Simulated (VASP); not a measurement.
Ni: single point with PBE

Ni:

```
Ni
1.0
     0.00000    1.75962    1.75962
     1.75962    0.00000    1.75962
     1.75962    1.75962    0.00000
Ni
1
Direct
  0.00000 0.00000 0.00000
```

```
Program                : VASP 6.6.1
Task                   : single point
Functional             : PBE
Potentials or basis    : VASP PAW PBE potentials, release 64 (Ni)
Cutoff                 : 600 eV
k mesh                 : 10 × 10 × 10
Occupations            : gaussian, width 0.1 eV
Spin                   : collinear spin, ferromagnetic start
Starting moments       : [0.81] μB
Dipole correction      : no
Further INCAR settings : ALGO = Normal; EDIFF = 1e-06; NBANDS = 15
```

| Item | Value |
| --- | --- |
| Pressure | 0.3 GPa |
| Net moment | 0.72 μB per cell |
| Site moments | Ni +0.73 μB |
| Valence electrons inside the program's atomic spheres | Ni 9.31 |

Levels at points of the mesh, in eV from the Fermi level:
Spin up:
```tsv
k point	band 3	band 4	band 5	band 6	band 7	band 8
(0.00, 0.00, 0.00)	-2.51	-2.51	-1.32	-1.32	23.69	27.54
(0.50, 0.00, 0.00)	-2.48	-0.68	-0.68	-0.31	5.60	22.19
(0.50, 0.50, 0.00)	-0.62	-0.56	-0.56	2.42	9.16	14.79
```
Spin down:
| k point | band 3 | band 4 | band 5 | band 6 | band 7 | band 8 |
| --- | --- | --- | --- | --- | --- | --- |
| (0.00, 0.00, 0.00) | -1.66 | -1.66 | -0.66 | -0.66 | 23.54 | 27.54 |
| (0.50, 0.00, 0.00) | -1.78 | -0.36 | 0.17 | 0.17 | 6.08 | 22.05 |
| (0.50, 0.50, 0.00) | 0.07 | 0.41 | 0.41 | 2.40 | 9.45 | 14.81 |

It used 22 s of CPU time on 1 thread of Intel Xeon 8481C (shared host).
